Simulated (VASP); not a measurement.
Bi2H3:

```
Bi H
1.0
     3.86781    0.00000    0.00000
    -1.93391    3.34963    0.00000
     0.00000    0.00000    6.01769
Bi H
2 3
Direct
  0.33333 0.66667 0.24500
  0.66667 0.33333 0.75500
  0.00000 0.00000 0.00000
  0.33333 0.66667 0.64500
  0.66667 0.33333 0.35500
```

```yaml
Program: VASP 6.6.1
Task: relaxation of cell and atoms
Functional: PBE
Potentials_or_basis: VASP PAW PBE potentials, release 64 (Bi_d, H)
Cutoff: 600 eV
k_mesh: 6 × 6 × 4
Occupations: gaussian, width 0.1 eV
Spin: no spin polarisation
```

At the start: pressure -1.4 GPa; volume 15.59 Å³/atom.

**Question.** How do energy, volume and symmetry change on relaxing?

**Answer.** Over 12 steps the energy falls by 18.7 meV/atom and the volume is 15.28 Å³/atom (-2.0 %); space group P-3m1 (No. 164, to 0.1 Å) before and after.

The path:
| step | energy change (eV) | largest force (eV/Å) | pressure (GPa) | volume (Å³) |
| --- | --- | --- | --- | --- |
| 1 | 0.0000 | 0.4391 | -1.35 | 77.96 |
| 2 | -0.0296 | 0.4234 | -0.36 | 76.49 |
| 3 | -0.0531 | 0.3657 | 1.55 | 74.12 |
| 4 | -0.0762 | 0.2408 | 1.33 | 74.55 |
| 5 | -0.0891 | 0.0364 | 0.90 | 75.08 |
| 6 | -0.0893 | 0.0410 | 0.90 | 75.15 |
| 7 | -0.0924 | 0.0487 | 0.08 | 76.13 |
| 8 | -0.0925 | 0.0497 | 0.03 | 76.26 |
| 9 | -0.0923 | 0.0516 | -0.25 | 76.53 |
| 10 | -0.0925 | 0.0499 | -0.06 | 76.30 |
| 11 | -0.0928 | 0.0473 | -0.04 | 76.32 |
| 12 | -0.0936 | 0.0392 | -0.04 | 76.40 |

Final structure:
```cif
data_structure
_symmetry_space_group_name_H-M 'P 1'
_symmetry_Int_Tables_number 1
_cell_length_a 3.8002
_cell_length_b 3.8002
_cell_length_c 6.1089
_cell_angle_alpha 90.000
_cell_angle_beta 90.000
_cell_angle_gamma 120.000
_cell_volume 76.40
loop_
_atom_site_label
_atom_site_type_symbol
_atom_site_fract_x
_atom_site_fract_y
_atom_site_fract_z
_atom_site_occupancy
Bi1 Bi 0.33333 0.66667 0.22457 1
Bi2 Bi 0.66667 0.33333 0.77543 1
H1 H 0.00000 0.00000 0.00000 1
H2 H 0.33333 0.66667 0.64433 1
H3 H 0.66667 0.33333 0.35567 1
```

Caveat: an odd number of electrons without spin polarisation forces a metal; a magnetic or distorted state may lie lower.

The PBE cell relaxation behind this (5 atoms in its input) took 6.5 min (wall time) on one MPI rank of Intel Xeon Platinum 8175M (Skylake/Cascade Lake). The command was `mpirun -np 1 vasp_std > vasp.out`. The host was shared, so the time is rough.
